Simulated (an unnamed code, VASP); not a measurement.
HfB in VASP and in the unnamed code

Contents of INCAR:

```
ALGO     = Normal         # electronic algorithm
EDIFF    = 1E-6           # SCF threshold, eV
ENCUT    = 520            # plane-wave cutoff, eV
GGA      = PS             # functional
ISIF     = 2              # what is computed and relaxed
ISMEAR   = 0              # smearing method
LASPH    = True           # aspherical terms in the spheres
LCHARG   = False          # write CHGCAR
LREAL    = False          # projectors in reciprocal space
LWAVE    = False          # write WAVECAR
NBANDS   = 21             # bands
NELM     = 80             # most SCF steps
PREC     = Accurate       # precision mode
SIGMA    = 0.1            # smearing width, eV
```

File KPOINTS:

```
k-points
0
Gamma
  16 16 12
```

Contents of POSCAR:

```
HfB
1.0
    2.3939476943      2.3939476943      0.0000000000
   -2.3939476943      2.3939476943      0.0000000000
    0.2031331978      0.2031331978      4.7878953885
Hf B
2 2
Direct
    0.5000000000      0.5000000000      0.0000000000
    0.0000000000      0.0000000000      0.5000000000
    0.0000000000      0.0000000000      0.0000000000
    0.5000000000      0.5000000000      0.5000000000
```

Input for the unnamed code:

```yaml
crystal:
  lattice:
    - [2.3939476943, 2.3939476943, 0.0]
    - [-2.3939476943, 2.3939476943, 0.0]
    - [0.2031331978, 0.2031331978, 4.7878953885]
  atoms:
    - { symbol: Hf, position: [0.5, 0.5, 0.0] }
    - { symbol: Hf, position: [0.0, 0.0, 0.5] }
    - { symbol: B, position: [0.0, 0.0, 0.0] }
    - { symbol: B, position: [0.5, 0.5, 0.5] }
basis:
  ecutwfc: 420
kpoints:
  mp_grid: { grid: [16, 16, 12] }
hamiltonian:
  xc: pbesol
scf:
  occupations: { method: gaussian, width: 0.1 }
output:
  forces: true
  stress: true
  eigenvalues: true
```

Change from the starting cell: shear of c along a, cell held, atoms relaxed: +6.0 %.

Alike in both runs: task single point; functional PBEsol; k mesh 16 × 16 × 12; occupations gaussian, width 0.1 eV; no spin polarisation.

```csv
,VASP,unnamed code
version,VASP 6.6.1,unnamed code
potentials or method,"VASP PAW PBE potentials, release 64 (Hf_pv, B), cutoff 520 eV","scalar-relativistic, plane waves, PAW"
valence electrons in the cell,26,58
```

```csv
,VASP,unnamed code,unnamed code less VASP
gap on the k mesh at the Fermi level (eV),none,none,-
pressure (GPa),0.3,0.0,-0.30
"traceless stress, the component that is largest in VASP (GPa)",-2.43,-2.52,-0.088
```

VASP's potentials were made for PBE, not for PBEsol. A gap of «none» marks a metal or a gap that the smearing closes. VASP's potentials hold 26 valence electrons a cell and the unnamed code's 58, so a difference there can come from the potentials and not from the codes.

Neither program's run includes spin-orbit coupling.

Time and hardware:

|  | VASP | unnamed code |
| --- | --- | --- |
| wall time | not given | 131 s |
| run on | 1 core | 1 thread |
| processor | Intel Xeon 8259CL | Arm Neoverse N1 |
| launch command | `mpirun -np 1 vasp_std > vasp.out` | `dft run input.yaml --threads 1 --pin off --max-ram 2560MiB --backend cpu --events-out ev --progress --plain --runs-dir out` |

Each time is that of a single run on a shared host, so it is rough. A time includes anything else that the run computed. The unnamed code was a development build. These times show the scale of the cost.
